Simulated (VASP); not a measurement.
# Tl (Pm-3m) in VASP: relaxation of cell and atoms with PBEsol

Aim: the relaxation of cell and atoms of Tl with PBEsol.

Program: VASP 6.6.1. These are calculated values, not measurements. Logs are shortened: lines on timing, memory, paths and dates and some standing lists are left out, and cuts for length are marked.

## 1. The cell of the first run

The structure is cubic, space group Pm-3m (No. 221). The conventional cell has a = 3.156 Å, b = 3.156 Å, c = 3.156 Å, α = 90.00°, β = 90.00°, γ = 90.00°. Tl (site symmetry m-3m) has 6 Tl at 3.16 Å within 4.2 Å.

This isn't the form of Tl at room conditions, which is hcp.

## 2. Relaxation of cell and atoms, PBEsol

File INCAR:

```
SYSTEM = Tl
PREC     = Accurate       ! precision mode
ENCUT    = 600            ! plane-wave cutoff, eV
EDIFF    = 1E-6           ! SCF threshold, eV
ISMEAR   = 0              ! smearing method
SIGMA    = 0.1            ! smearing width, eV
LREAL    = .False.        ! projectors in reciprocal space
LASPH    = .True.         ! aspherical terms in the spheres
NELM     = 100            ! most SCF steps
ALGO     = Normal         ! electronic algorithm
ISIF     = 3              ! what is computed and relaxed
LWAVE    = .False.        ! write WAVECAR
LCHARG   = .False.        ! write CHGCAR
GGA      = PS             ! functional
IBRION   = 2              ! ionic algorithm
NSW      = 100            ! ionic steps
EDIFFG   = -0.01          ! ionic threshold
```

File KPOINTS:

```
Automatic mesh
0
Gamma
  18 18 18
  0 0 0
```

File POSCAR:

```
Tl
1.0
    3.1561510047      0.0000000000      0.0000000000
    0.0000000000      3.1561510047      0.0000000000
    0.0000000000      0.0000000000      3.1561510047
Tl
1
Direct
    0.0000000000      0.0000000000      0.0000000000
```

Potentials or basis: VASP PAW PBE potentials, release 64 (Tl_d).

Started as:

```bash
$ cat potpaw_PBE.64/Tl_d/POTCAR > POTCAR
$ mpirun -np 1 vasp_std > vasp.out
```

OUTCAR:

```text
SYSTEM = Tl
   PREC = Accurate
   ENCUT = 600
   EDIFF = 1E-6
   ISMEAR = 0
   LREAL = .False.
   LASPH = .True.
   NELM = 100
   ISIF = 3
   GGA = PS
   IBRION = 2
   NSW = 100
   EDIFFG = -0.01

 ion  position               nearest neighbor table
   1  0.000  0.000  0.000-

  LATTYP: Found a simple cubic cell.
 ALAT       =     3.1561510047

  Lattice vectors:

 A1 = (   3.1561510047,   0.0000000000,   0.0000000000)
 A2 = (   0.0000000000,   3.1561510047,   0.0000000000)
 A3 = (   0.0000000000,   0.0000000000,   3.1561510047)

Analysis of symmetry for initial positions (statically):
=====================================================================
 Subroutine PRICEL returns:
 Original cell was already a primitive cell.

 Routine SETGRP: Setting up the symmetry group for a
 simple cubic supercell.

 Subroutine GETGRP returns: Found 48 space group operations
 (whereof 48 operations were pure point group operations)
 out of a pool of 48 trial point group operations.

The static configuration has the point symmetry O_h .

Analysis of symmetry for dynamics (positions and initial velocities):
=====================================================================
 Subroutine PRICEL returns:
 Original cell was already a primitive cell.

 Routine SETGRP: Setting up the symmetry group for a
 simple cubic supercell.

 Subroutine GETGRP returns: Found 48 space group operations
 (whereof 48 operations were pure point group operations)
 out of a pool of 48 trial point group operations.

The dynamic configuration has the point symmetry O_h .

 Subroutine INISYM returns: Found 48 space group operations
 (whereof 48 operations are pure point group operations),
 and found     1 'primitive' translations

----------------------------------------------------------------------------------------

                                     Primitive cell

  volume of cell :      31.4393

  direct lattice vectors                    reciprocal lattice vectors
     3.156151005  0.000000000  0.000000000     0.316841621  0.000000000  0.000000000
     0.000000000  3.156151005  0.000000000     0.000000000  0.316841621  0.000000000
     0.000000000  0.000000000  3.156151005     0.000000000  0.000000000  0.316841621

  length of vectors
     3.156151005  3.156151005  3.156151005     0.316841621  0.316841621  0.316841621

  position of ions in fractional coordinates (direct lattice)
     0.000000000  0.000000000  0.000000000

[... 94 lines left out ...]
     AMIX     =   0.40;   BMIX     =  1.00
     AMIX_MAG =   1.60;   BMIX_MAG =  1.00
  volume/ion in A,a.u.               =      31.44       212.16
  Fermi-wavevector in a.u.,A,eV,Ry     =   1.219640  2.304785 20.238948  1.487521
  Thomas-Fermi vector in A             =   2.354885
   LORBIT       =      0    0 simple, 1 ext, 2 COOP (PROOUT), +10 PAW based schemes
   GGA     = PS    functional components
   LHFCALC =     F    Hartree Fock is set to
   AEXX    =    0.0000 exact exchange contribution
   IVDW    =     0    specifies the selected vdW correction
   LEPSILON=     F    determine dielectric tensor
   LRPA    =     F    only Hartree local field effects (RPA)
 conjugate gradient relaxation of ions
 non-spin polarized calculation
 Gauss-broadening in eV      SIGMA  =   0.10
  energy-cutoff  :      600.00
  volume of cell :       31.44
 maximum number of plane-waves:      1068
 NGX is ok and might be reduce to    28

--------------------------------------- Ionic step        1  -------------------------------------------

 number of electron      13.0000002 magnetization

 Free energy of the ion-electron system (eV)
  ---------------------------------------------------
  ext. energy  EPLUGINS =         0.00000000
  ---------------------------------------------------
  free energy    TOTEN  =        -2.48579344 eV

  energy without entropy =       -2.48340095  energy(sigma->0) =       -2.48459720

------------------------ aborting loop because EDIFF is reached ----------------------------------------

  FORCE on cell =-STRESS in cart. coord.  units (eV):
  Direction    XX          YY          ZZ          XY          YZ          ZX
  --------------------------------------------------------------------------------------
  -------------------------------------------------------------------------------------
  Total       -0.0672517     -0.0672517     -0.0672517      0.0000000      0.0000000     -0.0000000
  in kB       -3.4272109     -3.4272109     -3.4272109      0.0000000      0.0000000     -0.0000000
  external PRESSURE =      -3.4272109 kB  Pullay stress =       0.0000000 kB
[... 127 lines left out ...]
--------------------------------------- Ionic step        5  -------------------------------------------

 number of electron      13.0000000 magnetization

 Free energy of the ion-electron system (eV)
  ---------------------------------------------------
  ext. energy  EPLUGINS =         0.00000000
  ---------------------------------------------------
  free energy    TOTEN  =        -2.48621132 eV

  energy without entropy =       -2.48389311  energy(sigma->0) =       -2.48505222

 E-fermi :   5.5788     XC(G=0):  -9.8813

 val. band max:        5.5645358611   @ k =   0.5000   0.5000   0.1667
 cond. band min:       5.6004609078   @ k =   0.3333   0.1667   0.1111
 fundamental gap:      0.0359250468
 Fermi energy:         5.5787582190

 k-point     1 :       0.0000    0.0000    0.0000
  band No.  band energies     occupation
      1      -6.6456      2.00000
      2      -6.6456      2.00000
      3      -5.5267      2.00000
      4      -5.5267      2.00000
      5      -5.5267      2.00000
      6      -4.2602      2.00000
      7      12.5262      0.00000
      8      12.5262      0.00000
      9      12.5262      0.00000
     10      15.4744      0.00000
[... 287 lines left out ...]
 k-point    24 :       0.3333    0.1111    0.0000
  band No.  band energies     occupation
      1      -6.5287      2.00000
      2      -6.1168      2.00000
      3      -5.8317      2.00000
      4      -5.7656      2.00000
      5      -5.5429      2.00000
      6      -2.1627      2.00000
      7       5.1250      2.00000
      8      12.3321      0.00000
      9      14.7257      0.00000
     10      17.3282      0.00000

 [... further k-points ...]

------------------------ aborting loop because EDIFF is reached ----------------------------------------

  FORCE on cell =-STRESS in cart. coord.  units (eV):
  Direction    XX          YY          ZZ          XY          YZ          ZX
  --------------------------------------------------------------------------------------
  -------------------------------------------------------------------------------------
  Total        0.0030019      0.0030019      0.0030019      0.0000000      0.0000000      0.0000000
  in kB        0.1549426      0.1549426      0.1549426      0.0000000      0.0000000      0.0000000
  external PRESSURE =       0.1549426 kB  Pullay stress =       0.0000000 kB
[... 16 lines left out ...]
  FREE ENERGIE OF THE ION-ELECTRON SYSTEM (eV)
  ---------------------------------------------------
  free  energy   TOTEN  =        -2.4862113199 eV

  energy  without entropy=       -2.4838931108  energy(sigma->0) =       -2.48505222

 reached required accuracy - stopping structural energy minimisation
```

OSZICAR:

```text
N       E                     dE             d eps       ncg     rms          rms(c)
DAV:   1     0.507478213041E+02    0.50748E+02   -0.73318E+03  4584   0.126E+03
DAV:   2    -0.200581413890E+01   -0.52754E+02   -0.51989E+02  4604   0.234E+02
DAV:   3    -0.251791910924E+01   -0.51210E+00   -0.51125E+00  5140   0.226E+01
DAV:   4    -0.252053727053E+01   -0.26182E-02   -0.26180E-02  4802   0.177E+00
[... 28 lines left out ...]
DAV:   1    -0.248690960847E+01   -0.72320E-03   -0.12612E-02  4534   0.124E+00    0.151E-01
DAV:   2    -0.248629696633E+01    0.61264E-03   -0.12994E-03  4498   0.379E-01    0.485E-02
DAV:   3    -0.248621582649E+01    0.81140E-04   -0.28944E-04  4568   0.178E-01    0.376E-02
DAV:   4    -0.248621143667E+01    0.43898E-05   -0.78554E-06  4574   0.246E-02    0.169E-03
DAV:   5    -0.248621131992E+01    0.11675E-06   -0.13853E-06  2446   0.127E-02
   5 F= -.24862113E+01 E0= -.24850522E+01  d E =-.417876E-03
```

CONTCAR:

```text
Tl
   1.00000000000000
     3.1427651593094312    0.0000000000000000   -0.0000000000000000
     0.0000000000000000    3.1427651593094317   -0.0000000000000000
     0.0000000000000000    0.0000000000000000    3.1427651593094312
  Tl
     1
Direct
     0.0000000000000000    0.0000000000000000    0.0000000000000000

  0.00000000E+00  0.00000000E+00  0.00000000E+00
```

It took 2.2 min on 1 thread of AMD EPYC 7R13, shared host; peak memory 0.23 GiB.

What came out:

* Free energy: -2.4862 eV
* Relaxed volume: 31.04 Å³/atom
* Relaxed cell: a = 3.143 Å, b = 3.143 Å, c = 3.143 Å, α = 90.00°, β = 90.00°, γ = 90.00°
* Space group after relaxing (to 0.1 Å): Pm-3m (No. 221)
* Energy gained by relaxing: 0.4 meV/atom
* Ionic steps: 5
* Pressure after relaxing: 0.0 GPa
* Band gap on the k mesh: zero (an odd number of electrons rules out a gap without spin polarisation)

The path:
```csv
step,energy change (eV),largest force (eV/Å),pressure (GPa),volume (Å³)
1,0.0000,0.0000,-0.34,31.44
2,-0.0004,0.0000,-0.06,31.13
3,-0.0004,0.0000,-0.07,31.08
4,-0.0004,0.0000,0.11,30.97
5,-0.0004,0.0000,0.02,31.04
```

Final structure:
```cif
data_structure
_symmetry_space_group_name_H-M 'P 1'
_symmetry_Int_Tables_number 1
_cell_length_a 3.1428
_cell_length_b 3.1428
_cell_length_c 3.1428
_cell_angle_alpha 90.000
_cell_angle_beta 90.000
_cell_angle_gamma 90.000
_cell_volume 31.04
loop_
_atom_site_label
_atom_site_type_symbol
_atom_site_fract_x
_atom_site_fract_y
_atom_site_fract_z
_atom_site_occupancy
Tl1 Tl 0.00000 0.00000 0.00000 1
```

Caveat: the PAW data sets were made with another functional, which shifts forces and pressure a little; spin-orbit coupling is left out, which moves the levels of the heavy elements.

The gap in the log of VASP goes by the Fermi energy; the results here count the filled bands.